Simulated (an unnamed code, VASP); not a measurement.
# W: VASP beside the unnamed code

```xyz
5
Lattice="2.8270 0.0000 0.0000 -1.4135 2.4483 0.0000 0.0000 0.0000 24.2330" Properties=species:S:1:pos:R:3 pbc="T T T"
W     1.4135    0.8161    7.5000
W     0.0000    1.6322    9.8082
W     0.0000    0.0000   12.1165
W     1.4135    0.8161   14.4247
W     0.0000    1.6322   16.7330
```

Alike in both runs: task single point; functional PBEsol; k mesh 18 × 18 × 1; occupations gaussian, width 0.1 eV; no spin polarisation.

```csv
,VASP,unnamed code
version,VASP 6.6.1,unnamed code
potentials or method,"VASP PAW PBE potentials, release 64 (W_sv)","scalar-relativistic, plane waves, PAW"
plane-wave cutoff (eV),520,420
valence electrons in the cell,70,70
```

|  | VASP | unnamed code | unnamed code less VASP |
| --- | --- | --- | --- |
| gap on the k mesh at the Fermi level (eV) | none | none | - |
| rms of the force components (eV/Å) | 0.112 | 0.106 | -0.0060 |

VASP's potentials were made for PBE, not for PBEsol. Atom by atom the forces differ by 0.011 eV/Å (rms over components). A gap of «none» marks a metal or a gap that the smearing closes. With one functional, cell and mesh, what is left measures potentials, basis and numerics.

Spin-orbit coupling is off throughout.

Cost of the runs:

- unnamed code: 23 s of wall time on 1 thread of an Intel Xeon Platinum 8259CL (Skylake/Cascade Lake), started by `dft run input.yaml --threads 1 --pin off --max-ram 2560MiB --backend cpu --events-out ev --progress --plain --runs-dir out`.

Each run was timed once on a host shared with other jobs, which can slow it. A run may also have computed things that aren't shown. The unnamed code was a development build.
